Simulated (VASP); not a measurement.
**Al2Au: single point with PBE**

Al2Au:

```
Al Au
1.0
     0.00000    3.00000    3.00000
     3.00000    0.00000    3.00000
     3.00000    3.00000    0.00000
Al Au
2 1
Cartesian
  1.5000 1.5000 1.5000
  4.5000 4.5000 4.5000
  0.0000 0.0000 0.0000
```

```json
{
 "Program": "VASP 6.6.1",
 "Task": "single point",
 "Functional": "PBE",
 "Potentials or basis": "VASP PAW PBE potentials, release 64 (Al, Au)",
 "Cutoff": "400 eV",
 "k mesh": "12 × 12 × 12",
 "Occupations": "gaussian, width 0.1 eV",
 "Spin": "no spin polarisation",
 "Dipole correction": "no",
 "k mesh for the DOS": "18 × 18 × 18",
 "Occupations for the DOS": "tetrahedron",
 "Further INCAR settings": "ALGO = Normal; EDIFF = 1e-06; NBANDS = 16"
}
```

```
Valence electrons inside the program's atomic spheres : Al 0.75; Au 10.00
```

Levels at points of the mesh, in eV from the Fermi level:
```tsv
k point	band 6	band 7	band 8	band 9	band 10	band 11	band 12	band 13
(0.00, 0.00, 0.00)	-5.65	2.24	2.95	2.95	2.95	3.90	3.90	3.90
(0.50, 0.00, 0.00)	-5.53	-5.46	0.35	0.35	3.29	3.59	3.81	3.81
(0.50, 0.50, 0.00)	-5.34	-5.02	-2.12	-2.12	1.26	2.09	7.64	9.81
```

Run time: 41 s on 1 thread of Intel Xeon 8481C, with other jobs on the host, peak memory 0.24 GiB.

Caveat: spin-orbit coupling is left out, which moves the levels of the heavy elements.
